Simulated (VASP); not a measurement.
Crystal: Ti.

```
CELL_PARAMETERS angstrom
2.92000 0.00000 0.00000
-1.46000 2.52879 0.00000
0.00000 0.00000 4.76836
ATOMIC_POSITIONS crystal
Ti 0.33333 0.66667 0.25000
Ti 0.66667 0.33333 0.75000
```

* Program: VASP 6.6.1
* Task: relaxation of cell and atoms
* Functional: r2SCAN
* Potentials or basis: VASP PAW PBE potentials, release 64 (Ti_sv)
* Cutoff: 550 eV
* k mesh: 8 × 8 × 4
* Occupations: fermi-dirac, width 0.1 eV
* Spin: no spin polarisation

At the start: pressure -1.5 GPa; volume 17.60 Å³/atom.

Task: How do energy, volume and symmetry change on relaxing?

Result: Over 4 steps the energy falls by 5.8 meV/atom and the volume is 17.37 Å³/atom (-1.3 %); space group P6_3/mmc (No. 194, to 0.1 Å) before and after.

The path:
| step | energy change (eV) | largest force (eV/Å) | pressure (GPa) | volume (Å³) |
| --- | --- | --- | --- | --- |
| 1 | 0.0000 | 0.0000 | -1.51 | 35.21 |
| 2 | -0.0091 | 0.0000 | 1.25 | 34.36 |
| 3 | -0.0092 | 0.0000 | 0.97 | 34.45 |
| 4 | -0.0116 | 0.0000 | -0.12 | 34.75 |

Final structure:
```xyz
2
Lattice="2.9393 0.0000 0.0000 -1.4696 2.5455 0.0000 0.0000 0.0000 4.6445" Properties=species:S:1:pos:R:3 pbc="T T T"
Ti    0.0000    1.6970    1.1611
Ti    1.4696    0.8485    3.4834
```

Caveat: the PAW data sets were made with another functional, which shifts forces and pressure a little.

Time and hardware: the r2SCAN cell relaxation behind this (2 atoms in its input) took 6.4 min (wall time) on one MPI rank of Intel Xeon (Emerald Rapids). Launch command: `mpirun -np 1 vasp_std > vasp.out`. The host was shared with other jobs, which can slow a run.
